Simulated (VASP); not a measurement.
## EuSb: single point with LDA

The system is EuSb.

```
CELL_PARAMETERS angstrom
0.00000 3.07629 3.07629
9.10248 3.07629 3.07629
9.10248 6.15259 0.00000
ATOMIC_POSITIONS crystal
Eu 0.00000 0.00000 0.00000
Eu 0.00000 0.00000 0.50000
Sb 0.25000 0.25000 0.00000
Sb 0.25000 0.25000 0.50000
```

- Program: VASP 6.6.1
- Task: single point
- Functional: LDA
- Potentials or basis: VASP PAW PBE potentials, release 64 (Eu, Sb)
- Cutoff: 520 eV
- k mesh: 8 × 8 × 4
- Occupations: gaussian, width 0.05 eV
- Spin: collinear spin, antiferromagnetic start
- Starting moments: [6.0, -6.0, 0.0, 0.0] μB
- Dipole correction: no
- Further INCAR settings: ALGO = Normal; EDIFF = 1e-06; NBANDS = 34

| Item | Value |
| --- | --- |
| Pressure | -2.3 GPa |
| Band gap on the k mesh | zero (filled and empty bands overlap) |
| Net moment | 0.00 μB per cell |
| Site moments | Eu +6.57, -6.57; Sb +0.00 μB |
| Valence electrons inside the program's atomic spheres | Eu 14.65; Sb 2.50 |

Stress tensor (GPa, compression positive):
```
-2.94  0.00  0.00
 0.00 -2.03  0.00
 0.00  0.00 -2.03
```

Levels at points of the mesh, in eV from the Fermi level:
Spin up:
| k point | band 19 | band 20 | band 21 | band 22 | band 23 | band 24 | band 25 | band 26 |
| --- | --- | --- | --- | --- | --- | --- | --- | --- |
| (0.00, 0.00, 0.00) | -0.30 | -0.16 | -0.16 | 0.63 | 0.63 | 0.63 | 0.96 | 2.09 |
| (0.50, 0.00, 0.00) | -0.29 | -0.28 | -0.22 | 0.36 | 0.38 | 1.87 | 2.23 | 2.46 |
| (0.50, 0.50, 0.00) | -0.30 | -0.29 | -0.21 | -0.21 | -0.13 | 1.44 | 1.57 | 1.57 |
| (0.00, 0.00, 0.50) | -0.29 | -0.29 | -0.22 | 0.37 | 0.40 | 1.90 | 2.30 | 2.67 |
| (0.50, 0.00, 0.50) | -0.33 | -0.28 | -0.26 | -0.21 | -0.21 | 1.62 | 1.62 | 2.17 |
| (0.00, 0.50, 0.50) | -0.30 | 0.04 | 0.04 | 0.26 | 0.26 | 0.98 | 1.08 | 2.60 |
Spin down:
| k point | band 18 | band 19 | band 20 | band 21 | band 22 | band 23 | band 24 | band 25 | band 26 | band 27 |
| --- | --- | --- | --- | --- | --- | --- | --- | --- | --- | --- |
| (0.00, 0.00, 0.00) | -0.31 | -0.30 | -0.16 | -0.16 | 0.63 | 0.63 | 0.63 | 0.96 | 2.09 | 3.03 |
| (0.50, 0.00, 0.00) | -0.34 | -0.29 | -0.28 | -0.22 | 0.36 | 0.38 | 1.87 | 2.23 | 2.46 | 2.56 |
| (0.50, 0.50, 0.00) | -0.33 | -0.30 | -0.29 | -0.21 | -0.21 | -0.13 | 1.44 | 1.57 | 1.57 | 1.69 |
| (0.00, 0.00, 0.50) | -0.34 | -0.29 | -0.29 | -0.22 | 0.37 | 0.40 | 1.90 | 2.30 | 2.67 | 2.77 |
| (0.50, 0.00, 0.50) | -0.33 | -0.33 | -0.28 | -0.26 | -0.21 | -0.21 | 1.62 | 1.62 | 2.17 | 2.45 |
| (0.00, 0.50, 0.50) | -0.31 | -0.30 | 0.04 | 0.04 | 0.26 | 0.26 | 0.98 | 1.08 | 2.60 | 2.74 |

It took 43 min on 1 thread of Intel Xeon 8259CL, with other jobs on the host, peak memory 0.68 GiB.

Caveat: the antiferromagnetic order is the one typed at the start, and another may lie lower; the PAW data sets were made with another functional, which shifts forces and pressure a little; spin-orbit coupling is left out, which moves the levels of the heavy elements; semilocal functionals describe open f shells poorly, which spoils levels, moments and volumes. The state reached can hang on the start; a lower one may exist.
